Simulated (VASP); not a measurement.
# Si16C17 (a cell with a defect) in VASP: a series of runs, part 2 of 2

VASP 6.6.1. The steps go on from the part before.

## (3) Single point, PBE

INCAR

```
SYSTEM = Si16C17
ALGO = Normal
EDIFF = 1E-6
ENCUT = 520
GGA = PE
ISIF = 2
ISMEAR = 0
LASPH = .True.
LCHARG = .True.
LELF = .True.
LREAL = Auto
LVHAR = .True.
LWAVE = .False.
NBANDS = 88
NELM = 60
PREC = Accurate
SIGMA = 0.02
```

KPOINTS

```
Automatic mesh
0
Gamma
  2 2 2
  0.5 0.5 0.5
```

POSCAR

```
Si16C17
1.0
    4.3797259441      4.3797259441      4.3797259441
   -4.3797259441      4.3797259441     -4.3797259441
   -4.3797259441     -4.3797259441      4.3797259441
Si C
16 17
Direct
    0.2451957072     -0.0009604482      0.0063518815
    0.2512008774      0.7500865447      0.2612054988
    0.4955566918      0.7427980749      0.0060817732
    0.2348549916      0.4760931452      0.4876245745
    0.5009283750      0.4999047949      0.2507878379
    0.7583417416      0.5154395569      0.0020709058
    0.2576335858      0.2517654105      0.7496348041
    0.5031269144      0.2596205823      0.5008829383
    0.7456283890      0.2474073752      0.2384125202
    0.0047804361      0.2525151149     -0.0073166678
    0.4222812166     -0.0876601652      0.7116170143
    0.7600055443      0.0093665678      0.5090138124
   -0.0021026430     -0.0014530590      0.2483653119
    0.7441599181      0.7610379148      0.7503652151
   -0.0149855267      0.7435401305      0.4936883101
    0.0013411798      0.5035487444      0.7507390969
    0.4990715236      0.2491686726      0.2468058536
    0.5201548063      0.0249140018      0.5210083985
    0.7477524945     -0.0009220897      0.2453220849
    0.4741975928      0.7055883266      0.7417089657
    0.7440784062      0.7520177157      0.4984311868
    0.0026659202      0.7563715270      0.2559023131
    0.5042492449      0.4979278448      0.0031887840
    0.7525061025      0.5098011904      0.7491772412
   -0.0063209434      0.4965672573      0.4935844223
    0.2557133744      0.4999135854      0.2539622374
    0.7748052146      0.2810908755      0.0037190683
    0.0160907328      0.2609236319      0.7491149085
    0.2470318951      0.2384740537      0.4941281778
   -0.0017390358      0.0030714251      0.0024696751
    0.2323308611     -0.0086278229      0.7490349949
    0.2516154011      0.7534203149      0.0108388060
    0.6726321550      0.0895764952     -0.2247535605
```

Potentials or basis: VASP PAW PBE potentials, release 64 (Si, C).

Command:

```console
cat potpaw_PBE.64/Si/POTCAR potpaw_PBE.64/C/POTCAR > POTCAR
mpirun -np 1 vasp_std > vasp.out
```

OUTCAR:

```text
SYSTEM = Si16C17
   EDIFF = 1E-6
   ENCUT = 520
   GGA = PE
   ISIF = 2
   ISMEAR = 0
   LASPH = .True.
   LREAL = Auto
   NELM = 60
   PREC = Accurate

 ion  position               nearest neighbor table
   1  0.245  0.999  0.006-  30 1.87  17 1.88  32 1.89  31 1.90  11 2.97  13 3.03  10 3.06   8 3.06
                            16 3.07   9 3.10   5 3.10  14 3.11   2 3.12   3 3.14
   2  0.251  0.750  0.261-  22 1.89  26 1.89  32 1.91  18 2.03  11 2.84   6 3.06  10 3.09  15 3.09
                             3 3.09   5 3.10   4 3.10  13 3.11   1 3.12
   3  0.496  0.743  0.006-  20 1.87  23 1.87  32 1.89  19 1.89  11 2.92   5 3.02   6 3.04   7 3.04
                            16 3.06   2 3.09  13 3.11  12 3.12  14 3.13   9 3.13   1 3.14
   4  0.235  0.476  0.488-  20 1.83  29 1.85  26 1.89  25 1.90  11 2.71  13 2.96   8 3.01   7 3.02
                             9 3.03  10 3.07  16 3.08   2 3.10   5 3.12
[... 607 lines left out ...]

 VOLUME and BASIS-vectors are now :
 -----------------------------------------------------------------------------
  energy-cutoff  :      520.00
  volume of cell :      336.05
      direct lattice vectors                 reciprocal lattice vectors
     4.379725944  4.379725944  4.379725944     0.000000000  0.114162394  0.114162394
    -4.379725944  4.379725944 -4.379725944    -0.114162394  0.114162394  0.000000000
    -4.379725944 -4.379725944  4.379725944    -0.114162394  0.000000000  0.114162394

 POSITION                                       TOTAL-FORCE (eV/Angst)
 -----------------------------------------------------------------------------------
     -3.32945      5.42159     -3.27381         0.000283      0.002708      0.000836
     -3.32899      3.24136     -1.04097        -0.007911     -0.000353      0.000787
     -1.10949      5.39702     -1.05621         0.002488      0.002754     -0.004500
     -3.19222      0.97810      1.07910        -0.004352      0.004896      0.003439
     -1.09390      3.28499      1.10287         0.001138      0.001551      0.001736
      1.05478      5.56974      1.07292        -0.002959     -0.000377      0.003154
[... 25 lines left out ...]
     -2.24524      4.35431     -2.15030         0.001776      0.006511     -0.000377
     -0.84174     -0.05710      5.94899         0.016192      0.000064     -0.007414
 -----------------------------------------------------------------------------------
    total drift:                                0.010266     -0.005919      0.001528

  FREE ENERGIE OF THE ION-ELECTRON SYSTEM (eV)
  ---------------------------------------------------
  free  energy   TOTEN  =      -243.1426358764 eV

  energy  without entropy=     -243.1426358764  energy(sigma->0) =     -243.14263588
```

OSZICAR:

```text
N       E                     dE             d eps       ncg     rms          rms(c)
DAV:   1     0.409274811541E+03    0.40927E+03   -0.60984E+04   704   0.136E+03
DAV:   2    -0.230511037383E+03   -0.63979E+03   -0.60816E+03   888   0.235E+02
DAV:   3    -0.272254546937E+03   -0.41744E+02   -0.41360E+02   848   0.586E+01
DAV:   4    -0.273144695626E+03   -0.89015E+00   -0.88677E+00   872   0.939E+00
DAV:   5    -0.273168883471E+03   -0.24188E-01   -0.24161E-01   856   0.148E+00    0.355E+01
DAV:   6    -0.243914991601E+03    0.29254E+02   -0.95245E+01   808   0.234E+01    0.159E+01
DAV:   7    -0.243283131165E+03    0.63186E+00   -0.93085E+00   896   0.784E+00    0.703E+00
DAV:   8    -0.243151889259E+03    0.13124E+00   -0.66822E-01   808   0.242E+00    0.225E+00
DAV:   9    -0.243139937885E+03    0.11951E-01   -0.14645E-01   832   0.119E+00    0.411E-01
DAV:  10    -0.243141650482E+03   -0.17126E-02   -0.18841E-02   840   0.408E-01    0.258E-01
DAV:  11    -0.243142353200E+03   -0.70272E-03   -0.17439E-03   832   0.141E-01    0.130E-01
DAV:  12    -0.243142613469E+03   -0.26027E-03   -0.46997E-04   824   0.765E-02    0.387E-02
DAV:  13    -0.243142634978E+03   -0.21509E-04   -0.77786E-05   832   0.281E-02    0.129E-02
DAV:  14    -0.243142635876E+03   -0.89820E-06   -0.94590E-06   856   0.112E-02
   1 F= -.24314264E+03 E0= -.24314264E+03  d E =-.401516E-18
```

stdout:

```text
POSCAR found type information on POSCAR SiC
 POSCAR found :  2 types and      33 ions
 scaLAPACK will be used
 LDA part: xc-table for (Slater+PW92), standard interpolation
 POSCAR, INCAR and KPOINTS ok, starting setup
 FFT: planning ... GRIDC
 FFT: planning ... GRID_SOFT
 FFT: planning ... GRID
 WAVECAR not read
 entering main loop
```

Run time: 4.5 min. Hardware: 1 thread of Intel Xeon Platinum 8488C (Sapphire Rapids), shared host; peak memory 0.42 GiB.

What came out:

| Quantity | Value |
| --- | --- |
| Free energy | -243.1426 eV |
| Pressure | 4.9 GPa |
| Largest force | 0.026 eV/Å |
| Band gap on the k mesh | 1.01 eV |

Forces in eV/Å, atoms in the order of the input:
```
Si   0.000  0.003  0.001
Si  -0.008  0.000  0.001
Si   0.002  0.003 -0.004
Si  -0.004  0.005  0.003
Si   0.001  0.002  0.002
Si  -0.003  0.000  0.003
Si   0.000 -0.003 -0.002
Si   0.001 -0.007 -0.004
Si  -0.003  0.003 -0.001
Si  -0.002  0.003  0.001
Si  -0.008 -0.004 -0.004
Si  -0.001 -0.003  0.000
Si   0.001  0.003  0.006
Si   0.001 -0.001  0.001
Si   0.002  0.004  0.002
Si   0.003 -0.004  0.003
C   -0.009 -0.002  0.006
C    0.018 -0.004 -0.010
C   -0.002 -0.003  0.009
C   -0.003  0.000  0.000
C    0.003  0.001  0.004
C    0.011 -0.007 -0.009
C   -0.002  0.001 -0.010
C   -0.002 -0.003  0.005
C   -0.004  0.006  0.008
C    0.004 -0.004 -0.012
C   -0.021  0.006  0.015
C   -0.008  0.000 -0.007
C    0.005 -0.002 -0.005
C    0.007  0.000  0.002
C    0.001  0.003  0.004
C    0.002  0.007  0.000
C    0.016  0.000 -0.007
```

Levels at points of the mesh, in eV from the valence-band top:
```
           k point  band 63  band 64  band 65  band 66  band 67  band 68  band 69  band 70
(0.25, 0.25, 0.25)    -1.48    -1.46    -0.66    -0.29     1.27     2.25     2.59     2.68
```

## (4) Single point, PBE

INCAR is that of step 3.

KPOINTS is that of step 3.

POSCAR, as its differences from that of step 3:

```diff
@@ -11,3 +11,3 @@
     0.4955566918      0.7427980749      0.0060817732
-    0.2348549916      0.4760931452      0.4876245745
+    0.2348551058      0.4760931452      0.4876246887
     0.5009283750      0.4999047949      0.2507878379
@@ -32,3 +32,3 @@
     0.7525061025      0.5098011904      0.7491772412
-   -0.0063209434      0.4965672573      0.4935844223
+   -0.0063209434      0.4965671432      0.4935843081
     0.2557133744      0.4999135854      0.2539622374
```

Potentials or basis: VASP PAW PBE potentials, release 64 (Si, C).

Command:

```console
cat potpaw_PBE.64/Si/POTCAR potpaw_PBE.64/C/POTCAR > POTCAR
mpirun -np 1 vasp_std > vasp.out
```

OUTCAR:

```text
SYSTEM = Si16C17
   EDIFF = 1E-6
   ENCUT = 520
   GGA = PE
   ISIF = 2
   ISMEAR = 0
   LASPH = .True.
   LREAL = Auto
   NELM = 60
   PREC = Accurate

 ion  position               nearest neighbor table
   1  0.245  0.999  0.006-  30 1.87  17 1.88  32 1.89  31 1.90  11 2.97  13 3.03  10 3.06   8 3.06
                            16 3.07   9 3.10   5 3.10  14 3.11   2 3.12   3 3.14
   2  0.251  0.750  0.261-  22 1.89  26 1.89  32 1.91  18 2.03  11 2.84   6 3.06  10 3.09  15 3.09
                             3 3.09   5 3.10   4 3.10  13 3.11   1 3.12
   3  0.496  0.743  0.006-  20 1.87  23 1.87  32 1.89  19 1.89  11 2.92   5 3.02   6 3.04   7 3.04
                            16 3.06   2 3.09  13 3.11  12 3.12  14 3.13   9 3.13   1 3.14
   4  0.235  0.476  0.488-  20 1.83  29 1.85  26 1.89  25 1.90  11 2.71  13 2.96   8 3.01   7 3.02
                             9 3.03  10 3.07  16 3.08   2 3.10   5 3.12
[... 607 lines left out ...]

 VOLUME and BASIS-vectors are now :
 -----------------------------------------------------------------------------
  energy-cutoff  :      520.00
  volume of cell :      336.05
      direct lattice vectors                 reciprocal lattice vectors
     4.379725944  4.379725944  4.379725944     0.000000000  0.114162394  0.114162394
    -4.379725944  4.379725944 -4.379725944    -0.114162394  0.114162394  0.000000000
    -4.379725944 -4.379725944  4.379725944    -0.114162394  0.000000000  0.114162394

 POSITION                                       TOTAL-FORCE (eV/Angst)
 -----------------------------------------------------------------------------------
     -3.32945      5.42159     -3.27381         0.000283      0.002708      0.000836
     -3.32899      3.24136     -1.04097        -0.007911     -0.000354      0.000789
     -1.10949      5.39702     -1.05621         0.002487      0.002754     -0.004498
     -3.19222      0.97810      1.07911        -0.004347      0.004898      0.003414
     -1.09390      3.28499      1.10287         0.001138      0.001551      0.001735
      1.05478      5.56974      1.07292        -0.002959     -0.000377      0.003155
[... 25 lines left out ...]
     -2.24524      4.35431     -2.15030         0.001776      0.006512     -0.000378
     -0.84174     -0.05710      5.94899         0.016192      0.000063     -0.007414
 -----------------------------------------------------------------------------------
    total drift:                                0.010268     -0.005919      0.001528

  FREE ENERGIE OF THE ION-ELECTRON SYSTEM (eV)
  ---------------------------------------------------
  free  energy   TOTEN  =      -243.1426358761 eV

  energy  without entropy=     -243.1426358761  energy(sigma->0) =     -243.14263588
```

OSZICAR:

```text
N       E                     dE             d eps       ncg     rms          rms(c)
DAV:   1     0.409274814439E+03    0.40927E+03   -0.60984E+04   704   0.136E+03
DAV:   2    -0.230511038746E+03   -0.63979E+03   -0.60816E+03   888   0.235E+02
DAV:   3    -0.272254547596E+03   -0.41744E+02   -0.41360E+02   848   0.586E+01
DAV:   4    -0.273144696283E+03   -0.89015E+00   -0.88677E+00   872   0.939E+00
DAV:   5    -0.273168884127E+03   -0.24188E-01   -0.24161E-01   856   0.148E+00    0.355E+01
DAV:   6    -0.243914991630E+03    0.29254E+02   -0.95245E+01   808   0.234E+01    0.159E+01
DAV:   7    -0.243283131181E+03    0.63186E+00   -0.93085E+00   896   0.784E+00    0.703E+00
DAV:   8    -0.243151889261E+03    0.13124E+00   -0.66822E-01   808   0.242E+00    0.225E+00
DAV:   9    -0.243139937886E+03    0.11951E-01   -0.14645E-01   832   0.119E+00    0.411E-01
DAV:  10    -0.243141650482E+03   -0.17126E-02   -0.18841E-02   840   0.408E-01    0.258E-01
DAV:  11    -0.243142353200E+03   -0.70272E-03   -0.17439E-03   832   0.141E-01    0.130E-01
DAV:  12    -0.243142613469E+03   -0.26027E-03   -0.46997E-04   824   0.765E-02    0.387E-02
DAV:  13    -0.243142634978E+03   -0.21509E-04   -0.77786E-05   832   0.281E-02    0.129E-02
DAV:  14    -0.243142635876E+03   -0.89791E-06   -0.94590E-06   856   0.112E-02
   1 F= -.24314264E+03 E0= -.24314264E+03  d E =-.401482E-18
```

stdout:

```text
POSCAR found type information on POSCAR SiC
 POSCAR found :  2 types and      33 ions
 scaLAPACK will be used
 LDA part: xc-table for (Slater+PW92), standard interpolation
 POSCAR, INCAR and KPOINTS ok, starting setup
 FFT: planning ... GRIDC
 FFT: planning ... GRID_SOFT
 FFT: planning ... GRID
 WAVECAR not read
 entering main loop
```

Wall time 1.9 min (1 thread of Intel Xeon 6975P-C (Granite Rapids), shared host); peak memory 0.42 GiB.

What came out:

```
Free energy            : -243.1426 eV
Pressure               : 4.9 GPa
Largest force          : 0.026 eV/Å
Band gap on the k mesh : 1.01 eV
```

Forces in eV/Å, atoms in the order of the input:
```
Si   0.000  0.003  0.001
Si  -0.008  0.000  0.001
Si   0.002  0.003 -0.004
Si  -0.004  0.005  0.003
Si   0.001  0.002  0.002
Si  -0.003  0.000  0.003
Si   0.000 -0.003 -0.002
Si   0.001 -0.007 -0.004
Si  -0.003  0.003 -0.001
Si  -0.002  0.003  0.001
Si  -0.008 -0.004 -0.004
Si  -0.001 -0.003  0.000
Si   0.001  0.003  0.006
Si   0.001 -0.001  0.001
Si   0.002  0.004  0.002
Si   0.003 -0.004  0.003
C   -0.009 -0.002  0.006
C    0.018 -0.004 -0.010
C   -0.002 -0.003  0.009
C   -0.003  0.000  0.000
C    0.003  0.001  0.004
C    0.011 -0.007 -0.009
C   -0.002  0.001 -0.010
C   -0.002 -0.003  0.005
C   -0.004  0.006  0.008
C    0.004 -0.004 -0.012
C   -0.021  0.006  0.015
C   -0.008  0.000 -0.007
C    0.005 -0.002 -0.005
C    0.007  0.000  0.002
C    0.001  0.003  0.004
C    0.002  0.007  0.000
C    0.016  0.000 -0.007
```

Stress tensor (GPa, compression positive):
```
 2.47 -2.93  2.53
-2.93 10.41  2.04
 2.53  2.04  1.81
```

Levels at points of the mesh, in eV from the valence-band top:
```csv
k point,band 63,band 64,band 65,band 66,band 67,band 68,band 69,band 70
"(0.25, 0.25, 0.25)",-1.48,-1.46,-0.66,-0.29,1.27,2.25,2.59,2.68
```
